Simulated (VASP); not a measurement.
# SrVO3 (Pm-3m) in VASP: a series of runs, part 2 of 2

VASP 6.6.1.

### Step 3. Single point, PBEsol, collinear spin, ferromagnetic start (11.40 Å³/atom)

This run uses another cell than the first one, of 11.40 Å³/atom.

The input, INCAR:

```
  ALGO = Normal
  EDIFF = 1E-6
  ENCUT = 520
  GGA = PS
  ISIF = 2
  ISMEAR = 0
  ISPIN = 2
  LASPH = T
  LCHARG = F
  LMAXMIX = 4
  LORBIT = 11
  LREAL = F
  LWAVE = F
  MAGMOM = 0 0.22 0 0 0
  NBANDS = 32
  NELM = 150
  PREC = Accurate
  SIGMA = 0.1
```

The input, KPOINTS:

```
k-points
0
Gamma
  10 10 10
```

The input, POSCAR:

```
SrVO3
1.0
    3.8480491729      0.0000000000      0.0000000000
    0.0000000000      3.8480491729      0.0000000000
    0.0000000000      0.0000000000      3.8480491729
Sr V O
1 1 3
Direct
    0.5000000000      0.5000000000      0.5000000000
    0.0000000000      0.0000000000      0.0000000000
    0.5000000000      0.0000000000      0.0000000000
    0.0000000000      0.5000000000      0.0000000000
    0.0000000000      0.0000000000      0.5000000000
```

Potentials or basis: VASP PAW PBE potentials, release 64 (Sr_sv, V_sv, O).

Launch:

```console
> cat potpaw_PBE.64/Sr_sv/POTCAR potpaw_PBE.64/V_sv/POTCAR potpaw_PBE.64/O/POTCAR > POTCAR
> mpirun -np 1 vasp_std > vasp.out
```

OUTCAR:

```text
EDIFF = 1E-6
   ENCUT = 520
   GGA = PS
   ISIF = 2
   ISMEAR = 0
   ISPIN = 2
   LASPH = T
   LORBIT = 11
   LREAL = F
   NELM = 150
   PREC = Accurate

 ion  position               nearest neighbor table
   1  0.500  0.500  0.500-   3 2.72   4 2.72   5 2.72   3 2.72   4 2.72   3 2.72   5 2.72   3 2.72
                             4 2.72   5 2.72   4 2.72   5 2.72   2 3.33   2 3.33   2 3.33   2 3.33
   2  0.000  0.000  0.000-   3 1.92   4 1.92   5 1.92   5 1.92   4 1.92   3 1.92   1 3.33   1 3.33
                             1 3.33   1 3.33   1 3.33   1 3.33   1 3.33   1 3.33
   3  0.500  0.000  0.000-   2 1.92   2 1.92   1 2.72   1 2.72   1 2.72   1 2.72
   4  0.000  0.500  0.000-   2 1.92   2 1.92   1 2.72   1 2.72   1 2.72   1 2.72
[... 1920 lines left out ...]
 POSITION                                       TOTAL-FORCE (eV/Angst)
 -----------------------------------------------------------------------------------
      1.92402      1.92402      1.92402         0.000000      0.000000      0.000000
      0.00000      0.00000      0.00000         0.000000      0.000000      0.000000
      1.92402      0.00000      0.00000         0.000000      0.000000      0.000000
      0.00000      1.92402      0.00000         0.000000      0.000000      0.000000
      0.00000      0.00000      1.92402         0.000000      0.000000      0.000000
 -----------------------------------------------------------------------------------
    total drift:                                0.000000     -0.000000      0.000000

  FREE ENERGIE OF THE ION-ELECTRON SYSTEM (eV)
  ---------------------------------------------------
  free  energy   TOTEN  =       -41.3678053610 eV

  energy  without entropy=      -41.3595202942  energy(sigma->0) =      -41.36366283

 total charge

# of ion       s       p       d       tot
------------------------------------------
    1        1.998   5.765   0.220   7.983
    2        2.287   6.352   2.960  11.599
    3        1.559   3.458   0.000   5.017
    4        1.559   3.458   0.000   5.017
    5        1.559   3.458   0.000   5.017
--------------------------------------------------
tot          8.961  22.492   3.180  34.633

 magnetization (x)

# of ion       s       p       d       tot
------------------------------------------
    1       -0.000  -0.000   0.001   0.000
    2        0.002   0.002   0.267   0.271
    3       -0.000  -0.001   0.000  -0.001
    4       -0.000  -0.001   0.000  -0.001
    5       -0.000  -0.001   0.000  -0.001
--------------------------------------------------
tot          0.001  -0.001   0.268   0.267
```

OSZICAR:

```text
N       E                     dE             d eps       ncg     rms          rms(c)
DAV:   1     0.366970260539E+03    0.36697E+03   -0.21348E+04  7184   0.132E+03
DAV:   2    -0.283321469341E+02   -0.39530E+03   -0.37794E+03  8480   0.385E+02
DAV:   3    -0.507217021645E+02   -0.22390E+02   -0.22169E+02  9608   0.955E+01
DAV:   4    -0.513212891097E+02   -0.59959E+00   -0.59865E+00 10048   0.109E+01
DAV:   5    -0.513292150248E+02   -0.79259E-02   -0.79257E-02  8968   0.106E+00    0.394E+01
DAV:   6    -0.432485234424E+02    0.80807E+01   -0.45140E+01  7792   0.555E+01    0.182E+01
DAV:   7    -0.421330266073E+02    0.11155E+01   -0.21058E+01  7440   0.401E+01    0.180E+01
DAV:   8    -0.413679899173E+02    0.76504E+00   -0.21799E+00  7840   0.130E+01    0.431E+00
DAV:   9    -0.414026880857E+02   -0.34698E-01   -0.20467E-01  9952   0.323E+00    0.223E+00
DAV:  10    -0.413674486568E+02    0.35239E-01   -0.14669E-01  7768   0.346E+00    0.400E-01
DAV:  11    -0.413675929529E+02   -0.14430E-03   -0.44764E-03  8520   0.452E-01    0.235E-01
DAV:  12    -0.413678601772E+02   -0.26722E-03   -0.77339E-04  8296   0.181E-01    0.104E-01
DAV:  13    -0.413678391661E+02    0.21011E-04   -0.33244E-04  8360   0.104E-01    0.700E-02
DAV:  14    -0.413678067805E+02    0.32386E-04   -0.77097E-05  8024   0.774E-02    0.197E-02
DAV:  15    -0.413678055475E+02    0.12330E-05   -0.37738E-06  7928   0.121E-02    0.114E-02
DAV:  16    -0.413678053610E+02    0.18655E-06   -0.28758E-06  6336   0.132E-02
   1 F= -.41367805E+02 E0= -.41363663E+02  d E =-.828507E-02  mag=     0.2920
```

stdout:

```text
POSCAR found type information on POSCAR SrV O
 POSCAR found :  3 types and       5 ions
 scaLAPACK will be used
 -----------------------------------------------------------------------------
|                                                                             |
|                                                                             |
|     You enforced a specific xc type in the INCAR file but a different       |
|     I HOPE YOU KNOW WHAT YOU ARE DOING!                                     |
|                                                                             |
 -----------------------------------------------------------------------------

 LDA part: xc-table for (Slater+PW92), standard interpolation
 POSCAR, INCAR and KPOINTS ok, starting setup
 FFT: planning ... GRIDC
 FFT: planning ... GRID_SOFT
 FFT: planning ... GRID
 WAVECAR not read
 entering main loop
```

Run time: 1.7 min. Hardware: 1 thread of Intel Xeon 6975P-C (Granite Rapids), shared host; peak memory 0.3 GiB.

What came out:

```yaml
Free_energy: -41.3678 eV
Pressure: -4.7 GPa
Net_moment: 0.29 μB per cell
Site_moments: Sr +0.00; V +0.27; O -0.00 μB
Valence_electrons_inside_the_program's_atomic_spheres: Sr 7.98; V 11.60; O 5.02
```

Caveat: the cell stands under tension; a moment this small can come from the mesh or the smearing; the PAW data sets were made with another functional, which shifts forces and pressure a little; semilocal functionals often make such compounds metallic where correlation or magnetic order opens a gap, which also shifts bond lengths. With open d or f shells a metallic result of PBEsol can be an artefact of self-interaction; +U or a hybrid may open a gap.

### Step 4. Single point, PBEsol, collinear spin, ferromagnetic start (11.73 Å³/atom)

This run uses another cell than the first one, of 11.73 Å³/atom.

The input, INCAR:

```
SYSTEM = SrVO3
PREC     = Accurate       ! precision mode
ENCUT    = 520            ! plane-wave cutoff, eV
EDIFF    = 1E-6           ! SCF threshold, eV
ISMEAR   = 0              ! smearing method
SIGMA    = 0.1            ! smearing width, eV
LREAL    = .False.        ! projectors in reciprocal space
LASPH    = .True.         ! aspherical terms in the spheres
NELM     = 150            ! most SCF steps
ALGO     = Normal         ! electronic algorithm
ISIF     = 2              ! what is computed and relaxed
LWAVE    = .False.        ! write WAVECAR
LCHARG   = .True.         ! write CHGCAR
ISPIN    = 2              ! spin polarisation
MAGMOM   = 0 0.22 0 0 0   ! initial moments
LORBIT   = 11             ! projections on sites
LMAXMIX  = 4              ! l up to which the mixer works
GGA      = PS             ! functional
LELF     = .True.         ! ELF
LVHAR    = .True.       
NBANDS   = 32             ! bands
```

The input, KPOINTS:

```
regular mesh
0
Gamma
  10 10 10
  0 0 0
```

Changes to POSCAR since step 3:

```diff
@@ -2,5 +2,5 @@
 1.0
-    3.8480491729      0.0000000000      0.0000000000
-    0.0000000000      3.8480491729      0.0000000000
-    0.0000000000      0.0000000000      3.8480491729
+    3.8850519157      0.0000000000      0.0000000000
+    0.0000000000      3.8850519157      0.0000000000
+    0.0000000000      0.0000000000      3.8850519157
 Sr V O
```

Launch:

```console
> cat potpaw_PBE.64/Sr_sv/POTCAR potpaw_PBE.64/V_sv/POTCAR potpaw_PBE.64/O/POTCAR > POTCAR
> mpirun -np 1 vasp_std > vasp.out
```

Run time: 1.9 min. Hardware: 1 thread of Intel Xeon 6975P-C (Granite Rapids), shared host; peak memory 0.29 GiB.

The run converged. Its results:

```yaml
Free_energy: -41.2958 eV
Pressure: -9.4 GPa
Net_moment: 0.32 μB per cell
Site_moments: Sr +0.00; V +0.30; O -0.00 μB
Valence_electrons_inside_the_program's_atomic_spheres: Sr 7.96; V 11.53; O 5.00
```

Levels at points of the mesh, in eV from the Fermi level:
Spin up:
```csv
k point,band 16,band 17,band 18,band 19,band 20,band 21,band 22,band 23,band 24,band 25
"(0.00, 0.00, 0.00)",-3.12,-3.12,-2.34,-2.34,-2.34,-1.10,-1.10,-1.10,1.08,1.08
"(0.50, 0.00, 0.00)",-4.46,-4.46,-3.96,-2.77,-2.77,-0.99,0.79,0.79,1.09,3.30
"(0.50, 0.50, 0.00)",-4.96,-4.06,-3.53,-3.53,-2.03,0.76,0.76,1.09,2.06,5.17
"(0.50, 0.50, 0.50)",-5.79,-5.79,-1.94,-1.94,-1.94,1.31,1.31,1.31,5.08,5.08
```
Spin down:
| k point | band 18 | band 19 | band 20 | band 21 | band 22 | band 23 |
| --- | --- | --- | --- | --- | --- | --- |
| (0.00, 0.00, 0.00) | -2.34 | -2.34 | -2.34 | -0.78 | -0.78 | -0.78 |
| (0.50, 0.00, 0.00) | -3.96 | -2.77 | -2.77 | -0.65 | 1.06 | 1.06 |
| (0.50, 0.50, 0.00) | -3.52 | -3.52 | -2.03 | 1.05 | 1.05 | 1.40 |
| (0.50, 0.50, 0.50) | -1.93 | -1.93 | -1.93 | 1.62 | 1.62 | 1.62 |

Caveat: the cell stands under tension; a moment this small can come from the mesh or the smearing; the PAW data sets were made with another functional, which shifts forces and pressure a little; semilocal functionals often make such compounds metallic where correlation or magnetic order opens a gap, which also shifts bond lengths.

### Step 5. The runs side by side

| cell | gap on the mesh (eV) | pressure (GPa) | moment (μB) |
| --- | --- | --- | --- |
| a = 3.810 Å, 5 atoms | none | 0.9 | 0.27 |
| a = 3.848 Å, 5 atoms | none | -4.7 | 0.29 |
| a = 3.885 Å, 5 atoms | none | -9.4 | 0.32 |

Alike in all rows: task single point; level PBEsol; potentials or basis VASP PAW PBE potentials, release 64 (Sr_sv, V_sv, O); spin collinear, ferromagnetic start; k mesh 10 × 10 × 10; cutoff (eV) 520; smearing gaussian 0.1 eV.

Caveats: a moment this small can come from the mesh or the smearing; the PAW data sets were made with another functional, which shifts forces and pressure a little; semilocal functionals often make such compounds metallic where correlation or magnetic order opens a gap, which also shifts bond lengths; the cell stands under tension (at least some runs).

Absolute energies hang on the potentials; compare differences alone.
